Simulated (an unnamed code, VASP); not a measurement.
One calculation of CsCl, two programs

```
Cs Cl
1.0
     4.20983    0.00000    0.00000
     0.00000    4.20983    0.00000
     0.00000    0.00000    4.20983
Cs Cl
1 1
Direct
  0.00000 0.00000 0.00000
  0.50000 0.50000 0.50000
```

Alike in both runs: task single point; functional PBEsol; k mesh 6 × 6 × 6; occupations gaussian, width 0.02 eV; no spin polarisation.

|  | VASP | unnamed code |
| --- | --- | --- |
| version | VASP 6.6.1 | unnamed code |
| potentials or method | VASP PAW PBE potentials, release 64 (Cs_sv, Cl), cutoff 500 eV | scalar-relativistic, plane waves, PAW |
| valence electrons in the cell | 16 | 16 |

```tsv
	VASP	unnamed code	unnamed code less VASP
gap on the k mesh at the Fermi level (eV)	4.79	4.80	+0.010
least direct gap on the mesh (eV)	4.79	4.80	+0.010
pressure (GPa)	-1.4	-1.4	-0.01
```

VASP's potentials were made for PBE, not for PBEsol. With one functional, cell and mesh, what is left measures potentials, basis and numerics.

Neither program's run includes spin-orbit coupling.
